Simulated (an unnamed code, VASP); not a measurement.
## Two plane-wave programs on La

```
La
1.0
     3.75000    0.00000    0.00000
    -1.87500    3.24760    0.00000
     0.00000    0.00000    6.07000
La
2
Direct
  0.66667 0.33333 0.75000
  0.33333 0.66667 0.25000
```

Alike in both runs: functional r2SCAN0; k mesh 5 × 5 × 3; occupations fermi-dirac, width 0.05 eV; no spin polarisation.

|  | VASP | unnamed code |
| --- | --- | --- |
| version | VASP 6.6.1 | unnamed code |
| potentials or method | VASP PAW PBE potentials, release 64 (La) | unnamed-code PAW |
| plane-wave cutoff (eV) | 520 | 500 |
| valence electrons in the cell | 22 | 22 |
| task | single point | projected density of states |

|  | VASP | unnamed code | unnamed code less VASP |
| --- | --- | --- | --- |
| gap on the k mesh at the Fermi level (eV) | none | none | - |
| pressure (GPa) | 1.5 | 1.6 | +0.12 |
| traceless stress, the component that is largest in VASP (GPa) | -1.86 | -1.93 | -0.071 |

VASP's potentials were made for PBE, not for r2SCAN0. A gap of «none» marks a metal or a gap that the smearing closes.

The k mesh is coarse, so the values compare programs but aren't converged. Neither program's run includes spin-orbit coupling. Noted on the unnamed code's run: the magnetic or orbital state may not be the lowest.

Cost of the runs:

- unnamed code: 40 s of wall time on 2 threads of an Arm Neoverse V1, started by `dft run input.yaml --threads 2 --pin off --max-ram 5632MiB --backend cpu --events-out ev --progress --plain --runs-dir out`.

Each run was timed once on a host shared with other jobs, which can slow it. A run may also have computed things that aren't shown. The unnamed code was a development build. These times show the scale of the cost.
